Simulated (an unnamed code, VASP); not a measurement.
## One calculation of Pd, two programs

```
Pd
1.0
     0.00000    1.91937    1.91937
     1.91937    0.00000    1.91937
     1.91937    1.91937    0.00000
Pd
1
Direct
  0.00000 0.00000 0.00000
```

Alike in both runs: functional LDA; k mesh 18 × 18 × 18; occupations gaussian, width 0.1 eV; no spin polarisation.

The unnamed code relaxed the structure, and its values are those at the end. VASP's run is a single point on that final structure, the one shown.

|  | VASP | unnamed code |
| --- | --- | --- |
| version | VASP 6.6.1 | unnamed code |
| potentials or method | VASP PAW LDA potentials, release 64 (Pd), cutoff 520 eV | scalar-relativistic, plane waves, PAW |
| valence electrons in the cell | 10 | 18 |

```tsv
	VASP	unnamed code	unnamed code less VASP
gap on the k mesh at the Fermi level (eV)	none	none	-
pressure (GPa)	0.3	0.0	-0.32
```

LDA's correlation is that of Perdew and Zunger in VASP and of Perdew and Wang (1992) in the unnamed code. A gap of «none» marks a metal or a gap that the smearing closes. VASP's potentials hold 10 valence electrons a cell and the unnamed code's 18, so a difference there can come from the potentials and not from the codes.

How long it took:

- unnamed code: 2.1 s of wall time on 4 threads of an Intel Xeon Platinum 8559C (Emerald Rapids), started by `dft run input.yaml --threads 4 --pin off --max-ram 10240MiB --backend cpu --events-out ev --progress --plain --runs-dir out`.

Each time is that of a single run on a host shared with other jobs, which can slow it. The unnamed code's time covers its whole relaxation, of 4 steps. The unnamed code was a development build. These times show the scale of the cost.
